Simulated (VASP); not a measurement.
Set up this calculation in VASP 6.6.1, as the native input.

```
Task                   : single point
Functional             : PBE
Potentials or basis    : VASP PAW PBE potentials, release 64 (Fe)
Cutoff                 : 600 eV
k mesh                 : 2 × 2 × 2
Occupations            : fermi-dirac, width 0.272114 eV
Spin                   : non-collinear spin, typed start
Starting moments       : [[0.0, 0.0, 2.0], [0.894, 0.0, 1.789]] μB
Dipole correction      : no
Further INCAR settings : ALGO = Normal; EDIFF = 1e-06; NBANDS = 28
```

The structure of Fe lies in POSCAR:

```
Fe
1.0
    2.8745980000      0.0000000000      0.0000000000
    0.0000000000      2.8745980000      0.0000000000
    0.0000000000      0.0000000000      2.8745980000
Fe
2
Direct
    0.0000000000      0.0000000000      0.0000000000
    0.5200000000      0.5000000000      0.5000000000
```

The input as run:

INCAR

```
ALGO = Normal
EDIFF = 1E-6
ENCUT = 600
GGA = PE
GGA_COMPAT = False
ISIF = 2
ISMEAR = -1
LASPH = True
LCHARG = True
LMAXMIX = 4
LNONCOLLINEAR = True
LORBIT = 11
LREAL = False
LVHAR = True
LWAVE = False
MAGMOM = 0 0 2 0.894 0 1.789
NBANDS = 28
NELM = 200
PREC = Accurate
SIGMA = 0.27211386245988
```

KPOINTS

```
k-points
0
Gamma
  2 2 2
```

Potentials or basis: VASP PAW PBE potentials, release 64 (Fe).

Launch:

```console
$ cat potpaw_PBE.64/Fe/POTCAR > POTCAR
$ mpirun -np 1 vasp_ncl > vasp.out
```

Results of the run:

```yaml
Pressure: 9.3 GPa
Largest_force: 0.166 eV/Å
Band_gap_on_the_k_mesh: zero (bands 16 and 17 overlap by 0.46 eV)
Net_moment: 4.48 μB per cell
Valence_electrons_inside_the_program's_atomic_spheres: Fe 7.20
```

Caveat: the k points lie up to 1.09 Å⁻¹ apart, too coarse for converged energies, forces and pressures; so wide a smearing shifts energies and pressures.

It took 81 s on 1 thread of Intel Xeon 8481C, with other jobs on the host, peak memory 0.2 GiB.
